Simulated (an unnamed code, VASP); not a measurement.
## Re2Br in VASP and in the unnamed code

```
CELL_PARAMETERS angstrom
0.00000 2.95099 2.95099
2.95099 0.00000 2.95099
2.95099 2.95099 0.00000
ATOMIC_POSITIONS crystal
Re 0.25000 0.25000 0.25000
Re 0.75000 0.75000 0.75000
Br 0.00000 0.00000 0.00000
```

Alike in both runs: task relaxation of cell and atoms; functional PBE; k mesh 14 × 14 × 14; occupations gaussian, width 0.1 eV; no spin polarisation.

|  | VASP | unnamed code |
| --- | --- | --- |
| version | VASP 6.6.1 | unnamed code |
| potentials or method | VASP PAW PBE potentials, release 64 (Re, Br) | scalar-relativistic, plane waves, PAW |
| plane-wave cutoff (eV) | 600 | 420 |
| valence electrons in the cell | 21 | 37 |

```csv
,VASP,unnamed code,unnamed code less VASP
"gap on the k mesh at the Fermi level, each at its own relaxed structure (eV)",none,none,-
relaxed volume (Å³/atom),17.11,17.04,-0.061
relaxed length of the cell vector where the two differ most in proportion (Å),4.171,4.166,-0.0049
```

A gap of «none» marks a metal or a gap that the smearing closes. VASP's potentials hold 21 valence electrons a cell and the unnamed code's 37, so a difference there can come from the potentials and not from the codes.

Neither program's run includes spin-orbit coupling.

Cost of the runs:

- unnamed code: 35 s of wall time on 1 thread of an AMD EPYC 7R43 (Zen 3), started by `dft run input.yaml --threads 1 --pin off --max-ram 2560MiB --backend cpu --events-out ev --progress --plain --runs-dir out`.

Each time is that of a single run on a shared host, so it is rough. The unnamed code's time covers its whole relaxation, of 4 steps. The unnamed code was a development build. These times show the scale of the cost.
